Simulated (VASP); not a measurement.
Write the native input for VASP 6.6.1 that does the following.

```
Task                   : single point
Functional             : PBE
Potentials or basis    : VASP PAW PBE potentials, release 64 (Zn, Se, S)
Cutoff                 : 500 eV
k mesh                 : 12 × 12 × 2
Occupations            : gaussian, width 0.02 eV
Spin                   : no spin polarisation
Dipole correction      : no
Further INCAR settings : ALGO = Normal; EDIFF = 1e-06; NBANDS = 46
```

The structure of Zn4Se3S lies in POSCAR:

```
Zn4Se3S
1.0
    3.9992222997      0.0000000000      0.0000000000
   -1.9996111498      3.4634281069      0.0000000000
    0.0000000000      0.0000000000     13.1057884940
Zn Se S
4 3 1
Direct
    0.0000000000      0.0000000000      0.0080553984
    0.0000000000      0.0000000000      0.4978467712
    0.3333333333      0.6666666667      0.2422826375
    0.6666666667      0.3333333333      0.7526157901
    0.0000000000      0.0000000000      0.6868374723
    0.3333333333      0.6666666667      0.4323316289
    0.6666666667      0.3333333333      0.9420630921
    0.0000000000      0.0000000000      0.1879672096
```

The input as run:

INCAR

```
ALGO     = Normal         # electronic algorithm
EDIFF    = 1E-6           # SCF threshold, eV
ENCUT    = 500            # plane-wave cutoff, eV
GGA      = PE             # functional
GGA_COMPAT= F            
ISIF     = 2              # what is computed and relaxed
ISMEAR   = 0              # smearing method
LASPH    = T              # aspherical terms in the spheres
LCHARG   = F              # write CHGCAR
LREAL    = F              # projectors in reciprocal space
LWAVE    = F              # write WAVECAR
NBANDS   = 46             # bands
NELM     = 120            # most SCF steps
PREC     = Accurate       # precision mode
SIGMA    = 0.02           # smearing width, eV
```

KPOINTS

```
k-points
0
Gamma
  12 12 2
```

Potentials or basis: VASP PAW PBE potentials, release 64 (Zn, Se, S).

Run with:

```bash
$ cat potpaw_PBE.64/Zn/POTCAR potpaw_PBE.64/Se/POTCAR potpaw_PBE.64/S/POTCAR > POTCAR
$ mpirun -np 1 vasp_std > vasp.out
```

Results of the run:

* Pressure: 0.2 GPa
* Largest force: 0.008 eV/Å
* Band gap on the k mesh: 1.23 eV

Run time: 9.5 min on 1 thread of Oxide Virtual Turin-like Processor, on a shared host, peak memory 0.38 GiB.
